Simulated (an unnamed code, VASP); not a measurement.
MoSe2: VASP beside the unnamed code

The input INCAR:

```
SYSTEM = MoSe2
ALGO     = Normal         ! electronic algorithm
DIPOL    = 0.5 0.5 0.500
EDIFF    = 1E-6           ! SCF threshold, eV
ENCUT    = 400            ! plane-wave cutoff, eV
GGA      = PE             ! functional
GGA_COMPAT= .False.      
IDIPOL   = 3            
ISIF     = 2              ! what is computed and relaxed
ISMEAR   = 0              ! smearing method
IVDW     = 12             ! dispersion correction
LASPH    = .True.         ! aspherical terms in the spheres
LCHARG   = .False.        ! write CHGCAR
LDIPOL   = .True.       
LREAL    = .False.        ! projectors in reciprocal space
LWAVE    = .False.        ! write WAVECAR
NBANDS   = 20             ! bands
NELM     = 120            ! most SCF steps
NELMDL   = -8           
PREC     = Accurate       ! precision mode
SIGMA    = 0.02           ! smearing width, eV
```

KPOINTS

```
k-points
0
Gamma
  9 9 1
  0 0 0
```

The input POSCAR:

```
MoSe2
1.0
    3.1510000000      0.0000000000      0.0000000000
   -1.5755000000      2.7288460473      0.0000000000
    0.0000000000      0.0000000000     32.6832869434
Se Mo
2 1
Direct
    0.3333333333      0.6666666667      0.4505137511
    0.3333333333      0.6666666667      0.5494634071
    0.0000000000      0.0000000000      0.4999876807
```

Input for the unnamed code:

```yaml
crystal:
  lattice:
    - [3.151, 0.0, 0.0]
    - [-1.5755, 2.7288460473, 0.0]
    - [0.0, 0.0, 32.6832869434]
  atoms:
    - { symbol: Se, position: [0.3333333333, 0.6666666667, 0.4505137511] }
    - { symbol: Mo, position: [0.0, 0.0, 0.4999876807] }
    - { symbol: Se, position: [0.3333333333, 0.6666666667, 0.5494634071] }
  periodic: [true, true, false]
basis:
  ecutwfc: 420
kpoints:
  mp_grid: { grid: [9, 9, 1] }
hamiltonian:
  xc: pbe
  pseudopotentials: { kind: paw, paw: { folder: soft_1 } }
  dispersion: d3bj
scf:
  occupations: { method: gaussian, width: 0.02 }
output:
  forces: true
  stress: true
  eigenvalues: true
```

Alike in both runs: task single point; functional PBE; dispersion D3(BJ); k mesh 9 × 9 × 1; occupations gaussian, width 0.02 eV; no spin polarisation.

```csv
,VASP,unnamed code
version,VASP 6.6.1,unnamed code
potentials or method,"VASP PAW PBE potentials, release 64 (Se, Mo_sv), cutoff 400 eV","scalar-relativistic, plane waves, PAW"
valence electrons in the cell,26,46
```

VASP gave:

```
gap on the k mesh at the Fermi level (eV) : 1.85
least direct gap on the mesh (eV)         : 1.88
rms of the force components (eV/Å)        : 1.011
```

Question: Estimate the unnamed code's values.

Answer: gap on the k mesh at the Fermi level (eV): 1.84; least direct gap on the mesh (eV): 1.88; rms of the force components (eV/Å): 0.983.

VASP's potentials hold 26 valence electrons a cell and the unnamed code's 46, so a difference there can come from the potentials and not from the codes. The unnamed code's warnings: structure snapped to symmetry.

Cost of the runs:

|  | VASP | unnamed code |
| --- | --- | --- |
| wall time | not given | 10 s |
| run on | 1 core | 2 threads |
| processor | Intel Xeon 8259CL | Arm Neoverse N1 |
| launch command | `mpirun -np 1 vasp_std > vasp.out` | `dft run input.yaml --threads 2 --pin off --max-ram 6144MiB --backend cpu --events-out ev --progress --plain --runs-dir out` |

Each time is that of a single run on a shared host, so it is rough. A time includes anything else that the run computed. The unnamed code was a development build.
